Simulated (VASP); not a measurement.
# CO2 (Pa-3) in VASP: single point with r2SCAN

Aim: the single point of CO2 with r2SCAN.

All numbers are computed with VASP 6.6.1; they aren't measurements. Logs are shortened: lines on timing, memory, paths and dates and some standing lists are left out, and cuts for length are marked.

## Step 1: The cell of the first run

The structure is cubic, space group Pa-3 (No. 205). The conventional cell has a = 5.620 Å, b = 5.620 Å, c = 5.620 Å, α = 90.00°, β = 90.00°, γ = 90.00°. C (site symmetry -3) has 2 O at 1.63 Å within 2.2 Å. O (site symmetry 3) has 1 C at 1.63 Å within 2.2 Å.

## Step 2: Single point, r2SCAN

POSCAR

```
CO2
1.0
    5.6200000000      0.0000000000      0.0000000000
    0.0000000000      5.6200000000      0.0000000000
    0.0000000000      0.0000000000      5.6200000000
C O
4 8
Direct
    0.0000000000      0.0000000000      0.0000000000
    0.0000000000      0.5000000000      0.5000000000
    0.5000000000      0.0000000000      0.5000000000
    0.5000000000      0.5000000000      0.0000000000
    0.1670000000      0.1670000000      0.1670000000
    0.1670000000      0.3330000000      0.6670000000
    0.3330000000      0.6670000000      0.1670000000
    0.3330000000      0.8330000000      0.6670000000
    0.6670000000      0.1670000000      0.3330000000
    0.6670000000      0.3330000000      0.8330000000
    0.8330000000      0.6670000000      0.3330000000
    0.8330000000      0.8330000000      0.8330000000
```

INCAR.step1

```
SYSTEM = CO2
  PREC = Accurate
  ENCUT = 520
  ISMEAR = 0
  SIGMA = 0.01
  LREAL = .FALSE.
  LASPH = .TRUE.
  NELM = 80
  NBANDS = 44
  GGA = PE
  ALGO = Normal
  EDIFF = 1E-4
  LWAVE = .TRUE.
  LCHARG = .FALSE.
```

INCAR.step2

```
SYSTEM = CO2
  PREC = Accurate
  ENCUT = 520
  EDIFF = 1E-7
  ISMEAR = 0
  SIGMA = 0.01
  LREAL = .FALSE.
  LASPH = .TRUE.
  NELM = 80
  ALGO = Normal
  ISIF = 2
  LWAVE = .FALSE.
  LCHARG = .FALSE.
  METAGGA = R2SCAN
  LMIXTAU = .TRUE.
  NBANDS = 44
  ISTART = 1
```

KPOINTS

```
regular mesh
0
G
  4 4 4
  0 0 0
```

Potentials or basis: VASP PAW PBE potentials, release 64 (C, O).

Command:

```sh
> cat potpaw_PBE.64/C/POTCAR potpaw_PBE.64/O/POTCAR > POTCAR
> cp INCAR.step1 INCAR
> mpirun -np 1 vasp_std > vasp.out
> cp INCAR.step2 INCAR
> mpirun -np 1 vasp_std > vasp.out
```

OUTCAR:

```text
SYSTEM = CO2
   PREC = Accurate
   ENCUT = 520
   EDIFF = 1E-7
   ISMEAR = 0
   LREAL = .FALSE.
   LASPH = .TRUE.
   NELM = 80
   ISIF = 2
   METAGGA = R2SCAN
   ISTART = 1

 ion  position               nearest neighbor table
   1  0.000  0.000  0.000-   5 1.63  12 1.63
   2  0.000  0.500  0.500-   6 1.63  11 1.63
   3  0.500  0.000  0.500-   8 1.63   9 1.63
   4  0.500  0.500  0.000-   7 1.63  10 1.63
   5  0.167  0.167  0.167-   1 1.63
   6  0.167  0.333  0.667-   2 1.63
   7  0.333  0.667  0.167-   4 1.63
   8  0.333  0.833  0.667-   3 1.63
   9  0.667  0.167  0.333-   3 1.63
  10  0.667  0.333  0.833-   4 1.63
  11  0.833  0.667  0.333-   2 1.63
  12  0.833  0.833  0.833-   1 1.63

  LATTYP: Found a simple cubic cell.
 ALAT       =     5.6200000000

  Lattice vectors:

 A1 = (   5.6200000000,   0.0000000000,   0.0000000000)
 A2 = (   0.0000000000,   5.6200000000,   0.0000000000)
 A3 = (   0.0000000000,   0.0000000000,   5.6200000000)

Analysis of symmetry for initial positions (statically):
=====================================================================
 Subroutine PRICEL returns:
 Original cell was already a primitive cell.

 Routine SETGRP: Setting up the symmetry group for a
 simple cubic supercell.

 Subroutine GETGRP returns: Found 24 space group operations
 (whereof  6 operations were pure point group operations)
 out of a pool of 48 trial point group operations.

The static configuration has the point symmetry S_6 .
 The point group associated with its full space group is T_h .

Analysis of symmetry for dynamics (positions and initial velocities):
=====================================================================
 Subroutine PRICEL returns:
 Original cell was already a primitive cell.

 Routine SETGRP: Setting up the symmetry group for a
 simple cubic supercell.

 Subroutine GETGRP returns: Found 24 space group operations
 (whereof  6 operations were pure point group operations)
 out of a pool of 48 trial point group operations.

The dynamic configuration has the point symmetry S_6 .
 The point group associated with its full space group is T_h .

[... 109 lines left out ...]
   NFREE  =      0    steps in history (QN), initial steepest desc. (CG)
   ISIF   =      2    stress and relaxation
   ISYM   =      2    0-nonsym 1-usesym 2-fastsym
   POTIM  = 0.5000    time-step for ionic-motion
   TEBEG  =    0.0;   TEEND  =   0.0 temperature during run
   PSTRESS=    0.0 pullay stress
   NELECT =      64.0000    total number of electrons
   NUPDOWN=      -1.0000    fix difference up-down
   EMIN   =  10.00;   EMAX   =-10.00  energy-range for DOS
   EFERMI =   0.00;   METHOD = LEGACY
   ISMEAR =     0;   SIGMA  =   0.01  broadening in eV -4-tet -1-fermi 0-gaus
   EFERMI_NEDOS =   21; number of points for ismear=-14 and -15
   IALGO  =     38    algorithm
   IMIX   =      4    mixing-type and parameters
     AMIX     =   0.40;   BMIX     =  1.00
     AMIX_MAG =   1.60;   BMIX_MAG =  1.00
  volume/ion in A,a.u.               =      14.79        99.82
  Fermi-wavevector in a.u.,A,eV,Ry     =   1.165195  2.201899 18.472341  1.357679
  Thomas-Fermi vector in A             =   2.301723
   LORBIT       =      0    0 simple, 1 ext, 2 COOP (PROOUT), +10 PAW based schemes
   METAGGA = R2SCAN    functional components
   LHFCALC =     F    Hartree Fock is set to
   AEXX    =    0.0000 exact exchange contribution
   IVDW    =     0    specifies the selected vdW correction
   LEPSILON=     F    determine dielectric tensor
   LRPA    =     F    only Hartree local field effects (RPA)
 non-spin polarized calculation
 Gauss-broadening in eV      SIGMA  =   0.01
  energy-cutoff  :      520.00
  volume of cell :      177.50
 maximum number of plane-waves:      4801
 NGX is ok and might be reduce to    42

 number of electron      63.9999957 magnetization

 Free energy of the ion-electron system (eV)
  ---------------------------------------------------
  ext. energy  EPLUGINS =         0.00000000
  ---------------------------------------------------
  free energy    TOTEN  =       -68.77061213 eV

  energy without entropy =      -68.77061213  energy(sigma->0) =      -68.77061213

 E-fermi :  -2.8800     XC(G=0):  -9.0288

 val. band max:       -2.9786191691   @ k =   0.0000   0.0000   0.0000
 cond. band min:      -1.3075752328   @ k =   0.0000   0.0000   0.0000
 fundamental gap:      1.6710439363
 Fermi energy:        -2.8800389130

 k-point     1 :       0.0000    0.0000    0.0000
  band No.  band energies     occupation
      1     -21.4878      2.00000
      2     -20.7614      2.00000
      3     -20.7614      2.00000
      4     -20.7614      2.00000
      5     -20.5602      2.00000
      6     -20.5602      2.00000
[... 506 lines left out ...]
     43       1.0140      0.00000
     44       1.0140      0.00000

------------------------ aborting loop because EDIFF is reached ----------------------------------------

  FORCE on cell =-STRESS in cart. coord.  units (eV):
  Direction    XX          YY          ZZ          XY          YZ          ZX
  --------------------------------------------------------------------------------------
  -------------------------------------------------------------------------------------
  Total      -45.2341538    -45.2341538    -45.2341538      0.0000000     -0.0000000      0.0000000
  in kB     -408.2894013   -408.2894013   -408.2894013      0.0000000     -0.0000000      0.0000000
  external PRESSURE =    -408.2894013 kB  Pullay stress =       0.0000000 kB

 VOLUME and BASIS-vectors are now :
 -----------------------------------------------------------------------------
  energy-cutoff  :      520.00
  volume of cell :      177.50
      direct lattice vectors                 reciprocal lattice vectors
     5.620000000  0.000000000  0.000000000     0.177935943  0.000000000  0.000000000
     0.000000000  5.620000000  0.000000000     0.000000000  0.177935943  0.000000000
     0.000000000  0.000000000  5.620000000     0.000000000  0.000000000  0.177935943

 POSITION                                       TOTAL-FORCE (eV/Angst)
 -----------------------------------------------------------------------------------
      0.00000      0.00000      0.00000         0.000000      0.000000     -0.000000
      0.00000      2.81000      2.81000         0.000000      0.000000     -0.000000
      2.81000      0.00000      2.81000         0.000000      0.000000     -0.000000
      2.81000      2.81000      0.00000         0.000000      0.000000     -0.000000
      0.93854      0.93854      0.93854        -5.941960     -5.941960     -5.941960
      0.93854      1.87146      3.74854        -5.941960      5.941960     -5.941960
      1.87146      3.74854      0.93854         5.941960     -5.941960     -5.941960
      1.87146      4.68146      3.74854         5.941960      5.941960     -5.941960
      3.74854      0.93854      1.87146        -5.941960     -5.941960      5.941960
      3.74854      1.87146      4.68146        -5.941960      5.941960      5.941960
      4.68146      3.74854      1.87146         5.941960     -5.941960      5.941960
      4.68146      4.68146      4.68146         5.941960      5.941960      5.941960
 -----------------------------------------------------------------------------------
    total drift:                               -0.000000      0.000000     -0.000000

  FREE ENERGIE OF THE ION-ELECTRON SYSTEM (eV)
  ---------------------------------------------------
  free  energy   TOTEN  =       -68.7706121321 eV

  energy  without entropy=      -68.7706121321  energy(sigma->0) =      -68.77061213
```

It took 8 min on 1 thread of Intel Xeon Platinum 8259CL at 2.50GHz (Skylake/Cascade Lake), shared host; peak memory 0.3 GiB.

What came out:

| Property | Result |
| --- | --- |
| Free energy | -68.7706 eV |
| Pressure | -40.8 GPa |
| Largest force | 10.292 eV/Å |
| Band gap on the k mesh | 1.67 eV |

Forces on the atoms (eV/Å):
```
C    0.000  0.000  0.000
C    0.000  0.000  0.000
C    0.000  0.000  0.000
C    0.000  0.000  0.000
O   -5.942 -5.942 -5.942
O   -5.942  5.942 -5.942
O    5.942 -5.942 -5.942
O    5.942  5.942 -5.942
O   -5.942 -5.942  5.942
O   -5.942  5.942  5.942
O    5.942 -5.942  5.942
O    5.942  5.942  5.942
```

Caveat: the cell stands under tension; the PAW data sets were made with another functional, which shifts forces and pressure a little. r2SCAN opens gaps a little over a GGA but as a rule still falls short of measured ones.
